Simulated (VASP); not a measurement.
# GeIrPt6 (Fm-3m) in VASP: notebook

GeIrPt6 is run at these levels: PBE; tasks: single point.

Program: VASP 6.6.1. These are calculated values, not measurements. Logs are shortened: lines on timing, memory, paths and dates and some standing lists are left out, and cuts for length are marked.

**1. The cell of the first run**

Symmetry: Fm-3m, No. 225, cubic system. Conventional cell: a = 7.903 Å, b = 7.903 Å, c = 7.903 Å, α = 90.00°, β = 90.00°, γ = 90.00°. Within 3.7 Å of Ge (site symmetry m-3m) lie 12 Pt at 2.79 Å. Within 3.7 Å of Ir (site symmetry m-3m) lie 12 Pt at 2.79 Å. Pt (site symmetry mmm) has 2 Ge at 2.79 Å and 2 Ir at 2.79 Å and 8 Pt at 2.79 Å within 3.7 Å.

**2. Single point, PBE**

Contents of INCAR:

```
PREC = Accurate
ENCUT = 500
EDIFF = 1E-6
ISMEAR = 0
SIGMA = 0.2
LREAL = False
LASPH = True
NELM = 120
ALGO = Normal
ISIF = 2
LWAVE = False
LCHARG = False
GGA = PE
NBANDS = 52
GGA_COMPAT = False
```

Contents of KPOINTS:

```
Automatic mesh
0
Gamma
  3 3 3
```

Contents of POSCAR:

```
GeIrPt6
1.0
    0.0000000000      3.9513271210      3.9513271210
    3.9513271210      0.0000000000      3.9513271210
    3.9513271210      3.9513271210      0.0000000000
Ge Ir Pt
1 1 6
Direct
    0.0000000000      0.0000000000      0.0000000000
    0.5000000000      0.5000000000      0.5000000000
    0.5000000000      0.0000000000      0.0000000000
    0.0000000000      0.5000000000      0.5000000000
    0.0000000000      0.5000000000      0.0000000000
    0.5000000000      0.0000000000      0.5000000000
    0.0000000000      0.0000000000      0.5000000000
    0.5000000000      0.5000000000      0.0000000000
```

Potentials or basis: VASP PAW PBE potentials, release 64 (Ge_d, Ir, Pt).

On the command line:

```
> cat potpaw_PBE.64/Ge_d/POTCAR potpaw_PBE.64/Ir/POTCAR potpaw_PBE.64/Pt/POTCAR > POTCAR
> mpirun -np 1 vasp_std > vasp.out
```

OUTCAR:

```text
PREC = Accurate
   ENCUT = 500
   EDIFF = 1E-6
   ISMEAR = 0
   LREAL = False
   LASPH = True
   NELM = 120
   ISIF = 2
   GGA = PE

 ion  position               nearest neighbor table
   1  0.000  0.000  0.000-   3 2.79   5 2.79   7 2.79   4 2.79   6 2.79   7 2.79   4 2.79   5 2.79
                             8 2.79   3 2.79   6 2.79   8 2.79
   2  0.500  0.500  0.500-   4 2.79   6 2.79   8 2.79   3 2.79   5 2.79   8 2.79   3 2.79   6 2.79
                             7 2.79   4 2.79   5 2.79   7 2.79
   3  0.500  0.000  0.000-   1 2.79   6 2.79   8 2.79   2 2.79   6 2.79   7 2.79   2 2.79   5 2.79
                             8 2.79   1 2.79   5 2.79   7 2.79
   4  0.000  0.500  0.500-   2 2.79   5 2.79   7 2.79   1 2.79   5 2.79   8 2.79   1 2.79   6 2.79
                             7 2.79   2 2.79   6 2.79   8 2.79
   5  0.000  0.500  0.000-   1 2.79   4 2.79   8 2.79   2 2.79   4 2.79   7 2.79   1 2.79   3 2.79
                             7 2.79   2 2.79   3 2.79   8 2.79
   6  0.500  0.000  0.500-   2 2.79   3 2.79   7 2.79   1 2.79   3 2.79   8 2.79   2 2.79   4 2.79
                             8 2.79   1 2.79   4 2.79   7 2.79
   7  0.000  0.000  0.500-   1 2.79   4 2.79   6 2.79   1 2.79   3 2.79   5 2.79   2 2.79   4 2.79
                             5 2.79   2 2.79   3 2.79   6 2.79
   8  0.500  0.500  0.000-   2 2.79   3 2.79   5 2.79   2 2.79   4 2.79   6 2.79   1 2.79   3 2.79
                             6 2.79   1 2.79   4 2.79   5 2.79

  LATTYP: Found a face centered cubic cell.
 ALAT       =     7.9026542420

  Lattice vectors:

 A1 = (   0.0000000000,   3.9513271210,   3.9513271210)
 A2 = (   3.9513271210,   0.0000000000,   3.9513271210)
 A3 = (   3.9513271210,   3.9513271210,   0.0000000000)

Analysis of symmetry for initial positions (statically):
=====================================================================
 Subroutine PRICEL returns:
 Original cell was already a primitive cell.

 Routine SETGRP: Setting up the symmetry group for a
 face centered cubic supercell.

 Subroutine GETGRP returns: Found 48 space group operations
 (whereof 48 operations were pure point group operations)
 out of a pool of 48 trial point group operations.

The static configuration has the point symmetry O_h .

Analysis of symmetry for dynamics (positions and initial velocities):
=====================================================================
 Subroutine PRICEL returns:
 Original cell was already a primitive cell.

 Routine SETGRP: Setting up the symmetry group for a
 face centered cubic supercell.

 Subroutine GETGRP returns: Found 48 space group operations
[... 101 lines left out ...]
   ISYM   =      2    0-nonsym 1-usesym 2-fastsym
   POTIM  = 0.5000    time-step for ionic-motion
   TEBEG  =    0.0;   TEEND  =   0.0 temperature during run
   PSTRESS=    0.0 pullay stress
   NELECT =      83.0000    total number of electrons
   NUPDOWN=      -1.0000    fix difference up-down
   EMIN   =  10.00;   EMAX   =-10.00  energy-range for DOS
   EFERMI =   0.00;   METHOD = LEGACY
   ISMEAR =     0;   SIGMA  =   0.20  broadening in eV -4-tet -1-fermi 0-gaus
   EFERMI_NEDOS =   21; number of points for ismear=-14 and -15
   IALGO  =     38    algorithm
   IMIX   =      4    mixing-type and parameters
     AMIX     =   0.40;   BMIX     =  1.00
     AMIX_MAG =   1.60;   BMIX_MAG =  1.00
  volume/ion in A,a.u.               =      15.42       104.08
  Fermi-wavevector in a.u.,A,eV,Ry     =   1.434436  2.710691 27.995442  2.057607
  Thomas-Fermi vector in A             =   2.553845
   LORBIT       =      0    0 simple, 1 ext, 2 COOP (PROOUT), +10 PAW based schemes
   GGA     = PE    functional components
   LHFCALC =     F    Hartree Fock is set to
   AEXX    =    0.0000 exact exchange contribution
   IVDW    =     0    specifies the selected vdW correction
   LEPSILON=     F    determine dielectric tensor
   LRPA    =     F    only Hartree local field effects (RPA)
 non-spin polarized calculation
 Gauss-broadening in eV      SIGMA  =   0.20
  energy-cutoff  :      500.00
  volume of cell :      123.38
 maximum number of plane-waves:      3150
 NGX is ok and might be reduce to    42
   NGX = 21   NGY = 21   NGZ = 21

 number of electron      83.0000022 magnetization

 Free energy of the ion-electron system (eV)
  ---------------------------------------------------
  ext. energy  EPLUGINS =         0.00000000
  ---------------------------------------------------
  free energy    TOTEN  =       -51.20579363 eV

  energy without entropy =      -51.08284669  energy(sigma->0) =      -51.14432016

 E-fermi :  10.4381     XC(G=0): -13.2418

 val. band max:       10.3806533412   @ k =   0.3333   0.0000   0.0000
 cond. band min:      10.5235862612   @ k =   0.3333   0.0000   0.0000
 fundamental gap:      0.1429329200
 Fermi energy:        10.4381255261

 k-point     1 :       0.0000    0.0000    0.0000
  band No.  band energies     occupation
      1     -14.7263      2.00000
      2     -14.7263      2.00000
      3     -14.7263      2.00000
      4     -14.7184      2.00000
      5     -14.7184      2.00000
      6      -1.1194      2.00000
[... 209 lines left out ...]
     51      17.3916      0.00000
     52      17.4830      0.00000

------------------------ aborting loop because EDIFF is reached ----------------------------------------

  FORCE on cell =-STRESS in cart. coord.  units (eV):
  Direction    XX          YY          ZZ          XY          YZ          ZX
  --------------------------------------------------------------------------------------
  -------------------------------------------------------------------------------------
  Total       -0.2227810     -0.2227810     -0.2227810     -0.0000000      0.0000000      0.0000000
  in kB       -2.8928760     -2.8928760     -2.8928760     -0.0000000      0.0000000      0.0000000
  external PRESSURE =      -2.8928760 kB  Pullay stress =       0.0000000 kB

 VOLUME and BASIS-vectors are now :
 -----------------------------------------------------------------------------
  energy-cutoff  :      500.00
  volume of cell :      123.38
      direct lattice vectors                 reciprocal lattice vectors
     0.000000000  3.951327121  3.951327121    -0.126539764  0.126539764  0.126539764
     3.951327121  0.000000000  3.951327121     0.126539764 -0.126539764  0.126539764
     3.951327121  3.951327121  0.000000000     0.126539764  0.126539764 -0.126539764

 POSITION                                       TOTAL-FORCE (eV/Angst)
 -----------------------------------------------------------------------------------
      0.00000      0.00000      0.00000        -0.000000     -0.000000      0.000000
      3.95133      3.95133      3.95133        -0.000000     -0.000000      0.000000
      0.00000      1.97566      1.97566        -0.000000     -0.000000      0.000000
      3.95133      1.97566      1.97566         0.000000      0.000000     -0.000000
      1.97566      0.00000      1.97566        -0.000000     -0.000000      0.000000
      1.97566      3.95133      1.97566        -0.000000     -0.000000      0.000000
      1.97566      1.97566      0.00000         0.000000      0.000000     -0.000000
      1.97566      1.97566      3.95133        -0.000000     -0.000000     -0.000000
 -----------------------------------------------------------------------------------
    total drift:                               -0.000000     -0.000000      0.000000

  FREE ENERGIE OF THE ION-ELECTRON SYSTEM (eV)
  ---------------------------------------------------
  free  energy   TOTEN  =       -51.2057936290 eV

  energy  without entropy=      -51.0828466933  energy(sigma->0) =      -51.14432016
```

Wall time 70 s (1 thread of AMD EPYC 7R43 (Zen 3), shared host); peak memory 0.22 GiB.

Results:

| Item | Value |
| --- | --- |
| Free energy | -51.2058 eV |
| Pressure | -0.3 GPa |

Levels at points of the mesh, in eV from the Fermi level:
```tsv
k point	band 37	band 38	band 39	band 40	band 41	band 42	band 43	band 44	band 45	band 46
(0.00, 0.00, 0.00)	-0.12	0.25	0.31	0.31	0.31	0.60	0.60	0.83	0.83	0.83
```

Caveat: the k points lie up to 0.46 Å⁻¹ apart; spin-orbit coupling is left out, which moves the levels of the heavy elements.

**3. Single point, PBE**

This run uses another cell than the first one, of 27.22 Å³/atom, 1.765 times its volume.

INCAR, as its differences from that of step 2:

```diff
@@ -11,4 +11,6 @@
 LWAVE = False
-LCHARG = False
+LCHARG = True
 GGA = PE
+LELF = True
+LVHAR = True
 NBANDS = 52
```

KPOINTS is that of step 2.

Contents of POSCAR:

```
GeIrPt6
1.0
    0.0000000000      4.7748832062      4.7748832062
    4.7748832062      0.0000000000      4.7748832062
    4.7748832062      4.7748832062      0.0000000000
Ge Ir Pt
1 1 6
Direct
    0.5000000000      0.5000000000      0.5000000000
    0.0000000000      0.0000000000      0.0000000000
    0.2576348640      0.2576348640      0.7423651360
    0.7423651360      0.7423651360      0.2576348640
    0.7423651360      0.2576348640      0.2576348640
    0.2576348640      0.7423651360      0.7423651360
    0.2576348640      0.7423651360      0.2576348640
    0.7423651360      0.2576348640      0.7423651360
```

Potentials or basis: VASP PAW PBE potentials, release 64 (Ge_d, Ir, Pt).

On the command line:

```
> cat potpaw_PBE.64/Ge_d/POTCAR potpaw_PBE.64/Ir/POTCAR potpaw_PBE.64/Pt/POTCAR > POTCAR
> mpirun -np 1 vasp_std > vasp.out
```

OUTCAR:

```text
PREC = Accurate
   ENCUT = 500
   EDIFF = 1E-6
   ISMEAR = 0
   LREAL = False
   LASPH = True
   NELM = 120
   ISIF = 2
   GGA = PE

 ion  position               nearest neighbor table
   1  0.500  0.500  0.500-   3 2.31   4 2.31   5 2.31   6 2.31   7 2.31   8 2.31
   2  0.000  0.000  0.000-   3 2.46   4 2.46   5 2.46   6 2.46   7 2.46   8 2.46
   3  0.258  0.258  0.742-   1 2.31   2 2.46   5 3.27   6 3.27   7 3.27   8 3.27   7 3.48   6 3.48
                             5 3.48   8 3.48
   4  0.742  0.742  0.258-   1 2.31   2 2.46   5 3.27   6 3.27   7 3.27   8 3.27   5 3.48   8 3.48
                             7 3.48   6 3.48
   5  0.742  0.258  0.258-   1 2.31   2 2.46   3 3.27   4 3.27   7 3.27   8 3.27   3 3.48   7 3.48
                             8 3.48   4 3.48
   6  0.258  0.742  0.742-   1 2.31   2 2.46   3 3.27   4 3.27   7 3.27   8 3.27   3 3.48   7 3.48
                             8 3.48   4 3.48
   7  0.258  0.742  0.258-   1 2.31   2 2.46   3 3.27   4 3.27   5 3.27   6 3.27   3 3.48   6 3.48
                             5 3.48   4 3.48
   8  0.742  0.258  0.742-   1 2.31   2 2.46   3 3.27   4 3.27   5 3.27   6 3.27   3 3.48   6 3.48
                             5 3.48   4 3.48

  LATTYP: Found a face centered cubic cell.
 ALAT       =     9.5497664124

  Lattice vectors:

 A1 = (   0.0000000000,   4.7748832062,   4.7748832062)
 A2 = (   4.7748832062,   0.0000000000,   4.7748832062)
 A3 = (   4.7748832062,   4.7748832062,   0.0000000000)

Analysis of symmetry for initial positions (statically):
=====================================================================
 Subroutine PRICEL returns:
 Original cell was already a primitive cell.

 Routine SETGRP: Setting up the symmetry group for a
 face centered cubic supercell.

 Subroutine GETGRP returns: Found 48 space group operations
 (whereof 48 operations were pure point group operations)
 out of a pool of 48 trial point group operations.

The static configuration has the point symmetry O_h .

Analysis of symmetry for dynamics (positions and initial velocities):
=====================================================================
 Subroutine PRICEL returns:
 Original cell was already a primitive cell.

 Routine SETGRP: Setting up the symmetry group for a
 face centered cubic supercell.

 Subroutine GETGRP returns: Found 48 space group operations
 (whereof 48 operations were pure point group operations)
 out of a pool of 48 trial point group operations.

The dynamic configuration has the point symmetry O_h .

 Subroutine INISYM returns: Found 48 space group operations
 (whereof 48 operations are pure point group operations),
 and found     1 'primitive' translations

----------------------------------------------------------------------------------------

                                     Primitive cell

  volume of cell :     217.7300

  direct lattice vectors                    reciprocal lattice vectors
     0.000000000  4.774883206  4.774883206    -0.104714603  0.104714603  0.104714603
     4.774883206  0.000000000  4.774883206     0.104714603 -0.104714603  0.104714603
     4.774883206  4.774883206  0.000000000     0.104714603  0.104714603 -0.104714603

[... 49 lines left out ...]

 Following reciprocal coordinates:
            Coordinates               Weight
  0.000000  0.000000  0.000000      1.000000
  0.333333  0.000000  0.000000      8.000000
  0.333333  0.333333  0.000000      6.000000
 -0.333333  0.333333  0.000000     12.000000
   k-points           NKPTS =      4   k-points in BZ     NKDIM =      4   number of bands    NBANDS=     52
   number of dos      NEDOS =    301   number of ions     NIONS =      8
   total plane-waves  NPLWV = 125000
   dimension x,y,z NGX =    50 NGY =   50 NGZ =   50
   dimension x,y,z NGXF=   100 NGYF=  100 NGZF=  100
   ions per type =               1   1   6
   NGX,Y,Z   is equivalent  to a cutoff of  12.31, 12.31, 12.31 a.u.
   NGXF,Y,Z  is equivalent  to a cutoff of  24.62, 24.62, 24.62 a.u.
 SYSTEM =  unknown system
   PREC   = accura    normal or accurate (medium, high low for compatibility)
   ISTART =      0    job   : 0-new  1-cont  2-samecut
   ICHARG =      2    charge: 1-file 2-atom 10-const
   ISPIN  =      1    spin polarized calculation?
   LNONCOLLINEAR =      F non collinear calculations
   LSORBIT =      F    spin-orbit coupling
   LASPH  =      T    aspherical Exc in radial PAW
   ENCUT  =  500.0 eV  36.75 Ry    6.06 a.u.  12.31 12.31 12.31*2*pi/ulx,y,z
   NELM   =    120;   NELMIN=  2; NELMDL= -5     # of ELM steps
   EDIFF  = 0.1E-05   stopping-criterion for ELM
   LREAL  =      F    real-space projection
   EDIFFG = 0.1E-04   stopping-criterion for IOM
   NSW    =      0    number of steps for IOM
   IBRION =     -1    ionic relax: 0-MD 1-quasi-New 2-CG
   NFREE  =      0    steps in history (QN), initial steepest desc. (CG)
   ISIF   =      2    stress and relaxation
   ISYM   =      2    0-nonsym 1-usesym 2-fastsym
   POTIM  = 0.5000    time-step for ionic-motion
   TEBEG  =    0.0;   TEEND  =   0.0 temperature during run
   PSTRESS=    0.0 pullay stress
   NELECT =      83.0000    total number of electrons
   NUPDOWN=      -1.0000    fix difference up-down
   EMIN   =  10.00;   EMAX   =-10.00  energy-range for DOS
   EFERMI =   0.00;   METHOD = LEGACY
   ISMEAR =     0;   SIGMA  =   0.20  broadening in eV -4-tet -1-fermi 0-gaus
   EFERMI_NEDOS =   21; number of points for ismear=-14 and -15
   IALGO  =     38    algorithm
   IMIX   =      4    mixing-type and parameters
     AMIX     =   0.40;   BMIX     =  1.00
     AMIX_MAG =   1.60;   BMIX_MAG =  1.00
  volume/ion in A,a.u.               =      27.22       183.66
  Fermi-wavevector in a.u.,A,eV,Ry     =   1.187029  2.243160 19.171134  1.409039
  Thomas-Fermi vector in A             =   2.323189
   LORBIT       =      0    0 simple, 1 ext, 2 COOP (PROOUT), +10 PAW based schemes
   GGA     = PE    functional components
   LHFCALC =     F    Hartree Fock is set to
   AEXX    =    0.0000 exact exchange contribution
   IVDW    =     0    specifies the selected vdW correction
   LEPSILON=     F    determine dielectric tensor
   LRPA    =     F    only Hartree local field effects (RPA)
 non-spin polarized calculation
 Gauss-broadening in eV      SIGMA  =   0.20
  energy-cutoff  :      500.00
  volume of cell :      217.73
 maximum number of plane-waves:      5577
 NGX is ok and might be reduce to    50
   NGX = 25   NGY = 25   NGZ = 25

 number of electron      82.9999999 magnetization

 Free energy of the ion-electron system (eV)
  ---------------------------------------------------
  ext. energy  EPLUGINS =         0.00000000
  ---------------------------------------------------
  free energy    TOTEN  =       -39.28841573 eV

  energy without entropy =      -39.11816769  energy(sigma->0) =      -39.20329171

 E-fermi :   3.0802     XC(G=0):  -9.4256

 val. band max:        2.9415394433   @ k =   0.3333   0.0000   0.0000
 cond. band min:       3.2096620956   @ k =  -0.3333   0.3333   0.0000
 fundamental gap:      0.2681226523
 Fermi energy:         3.0802070018

 k-point     1 :       0.0000    0.0000    0.0000
  band No.  band energies     occupation
      1     -21.3056      2.00000
      2     -21.3056      2.00000
      3     -21.2046      2.00000
      4     -21.2046      2.00000
      5     -21.2046      2.00000
      6      -7.6401      2.00000
[... 209 lines left out ...]
     51       8.3505      0.00000
     52       8.4379      0.00000

------------------------ aborting loop because EDIFF is reached ----------------------------------------

  FORCE on cell =-STRESS in cart. coord.  units (eV):
  Direction    XX          YY          ZZ          XY          YZ          ZX
  --------------------------------------------------------------------------------------
  -------------------------------------------------------------------------------------
  Total        0.3854996      0.3854996      0.3854996     -0.0000000      0.0000000      0.0000000
  in kB        2.8367190      2.8367190      2.8367190     -0.0000000      0.0000000      0.0000000
  external PRESSURE =       2.8367190 kB  Pullay stress =       0.0000000 kB

 VOLUME and BASIS-vectors are now :
 -----------------------------------------------------------------------------
  energy-cutoff  :      500.00
  volume of cell :      217.73
      direct lattice vectors                 reciprocal lattice vectors
     0.000000000  4.774883206  4.774883206    -0.104714603  0.104714603  0.104714603
     4.774883206  0.000000000  4.774883206     0.104714603 -0.104714603  0.104714603
     4.774883206  4.774883206  0.000000000     0.104714603  0.104714603 -0.104714603

 POSITION                                       TOTAL-FORCE (eV/Angst)
 -----------------------------------------------------------------------------------
      4.77488      4.77488      4.77488         0.000000      0.000000      0.000000
      0.00000      0.00000      0.00000         0.000000      0.000000      0.000000
      4.77488      4.77488      2.46035         0.000000      0.000000     -0.084306
      4.77488      4.77488      7.08941         0.000000      0.000000      0.084306
      2.46035      4.77488      4.77488        -0.084306      0.000000      0.000000
      7.08941      4.77488      4.77488         0.084306      0.000000      0.000000
      4.77488      2.46035      4.77488         0.000000     -0.084306      0.000000
      4.77488      7.08941      4.77488         0.000000      0.084306      0.000000
 -----------------------------------------------------------------------------------
    total drift:                               -0.000000     -0.000000     -0.000000

  FREE ENERGIE OF THE ION-ELECTRON SYSTEM (eV)
  ---------------------------------------------------
  free  energy   TOTEN  =       -39.2884157257 eV

  energy  without entropy=      -39.1181676889  energy(sigma->0) =      -39.20329171
```

Wall time 1.9 min (1 thread of AMD EPYC 7R43 (Zen 3), shared host); peak memory 0.32 GiB.

Results:

```yaml
Free_energy: -39.2884 eV
Pressure: 0.3 GPa
Largest_force: 0.084 eV/Å
```

Forces on the atoms (eV/Å):
```
Ge   0.000  0.000  0.000
Ir   0.000  0.000  0.000
Pt   0.000  0.000 -0.084
Pt   0.000  0.000  0.084
Pt  -0.084  0.000  0.000
Pt   0.084  0.000  0.000
Pt   0.000 -0.084  0.000
Pt   0.000  0.084  0.000
```

Caveat: the k points lie up to 0.38 Å⁻¹ apart; spin-orbit coupling is left out, which moves the levels of the heavy elements.

(Part 1 of 2 ends here.)
